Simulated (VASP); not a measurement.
CaO: single point with r2SCAN0

Crystal: CaO.

```
Ca O
1.0
     3.98103    0.00000    0.00000
    -1.99051    3.44767    0.00000
     0.00000    0.00000    4.77012
Ca O
2 2
Direct
  0.33333 0.66667 0.25000
  0.66667 0.33333 0.75000
  0.66667 0.33333 0.25000
  0.33333 0.66667 0.75000
```

```json
{
 "Program": "VASP 6.6.1",
 "Task": "single point",
 "Functional": "r2SCAN0",
 "Potentials or basis": "VASP PAW PBE potentials, release 64 (Ca_sv, O)",
 "Cutoff": "520 eV",
 "k mesh": "6 × 6 × 4",
 "Occupations": "gaussian, width 0.01 eV",
 "Spin": "no spin polarisation"
}
```

```yaml
Pressure: 0.1 GPa
Band_gap_on_the_k_mesh: 5.52 eV
```

Stress tensor (GPa, compression positive):
```
 0.23  0.00  0.00
 0.00  0.23  0.00
 0.00  0.00 -0.20
```

Levels at points of the mesh, in eV from the valence-band top:
```csv
k point,band 14,band 15,band 16,band 17,band 18,band 19
"(0.00, 0.00, 0.00)",-1.20,-1.20,0.00,5.52,9.35,9.35
"(0.50, 0.00, 0.00)",-0.92,-0.62,-0.39,7.26,8.07,8.30
"(0.00, 0.00, 0.50)",-1.35,-1.35,-1.35,7.47,7.47,11.22
"(0.50, 0.00, 0.50)",-1.12,-0.80,-0.80,8.00,8.00,10.64
```

Wall time 36 min on 4 MPI ranks on Intel(R) Xeon(R) Platinum 8488C (Sapphire Rapids) (shared host), peak memory 0.23 GiB a rank.

Caveat: the PAW data sets were made with another functional, which shifts forces and pressure a little.
